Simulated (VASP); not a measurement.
A run of VASP 6.6.1 is set up as follows.

INCAR

```
PREC = Accurate ; ENCUT = 520
EDIFF = 1E-6 ; ISMEAR = 0
SIGMA = 0.02 ; LREAL = F
LASPH = T ; NELM = 60
ALGO = Normal ; ISIF = 2
LWAVE = F ; LCHARG = T
GGA = PS ; LELF = T
LVHAR = T ; NBANDS = 28
```

Contents of KPOINTS:

```
regular mesh
0
Gamma
  8 8 6
```

File POSCAR:

```
PbO
1.0
    3.9329072640      0.0088231680      0.0000000000
    0.0088231680      3.8299703040      0.0000000000
    0.0000000000      0.0000000000      4.7983201200
Pb O
2 2
Direct
    0.0000000000      0.5000000000      0.1731955029
    0.5000000000      0.0000000000      0.8214060490
    0.0000000000      0.0000000000      0.0405997877
    0.5000000000      0.5000000000     -0.0352013396
```

Potentials or basis: VASP PAW PBE potentials, release 64 (Pb_d, O).

Command:

```bash
$ cat potpaw_PBE.64/Pb_d/POTCAR potpaw_PBE.64/O/POTCAR > POTCAR
$ mpirun -np 1 vasp_std > vasp.out
```

Question: What does it give for the band gap on the k mesh?

Answer: 0.13 eV (least direct gap 1.10 eV).

Question: Estimate the largest force.

Answer: 7.557 eV/Å.

Question: Estimate the pressure.

Answer: 39.9 GPa.

Forces in eV/Å, atoms in the order of the input:
```
Pb   0.000  0.000  7.557
Pb   0.000  0.000 -7.103
O    0.000  0.000 -2.711
O    0.000  0.000  2.257
```

Caveat: the cell differs from its parent crystal (strained and its atoms moved); the stress differs along the axes, from 23 to 72 GPa; the PAW data sets were made with another functional, which shifts forces and pressure a little; spin-orbit coupling is left out, which moves the levels of the heavy elements. A k mesh can miss the band edges.

Run time: the PBEsol single point behind this (4 atoms in its input) took 3.7 min of wall time on one MPI rank of Intel Xeon Platinum 8488C (Sapphire Rapids). The host was shared with other jobs.
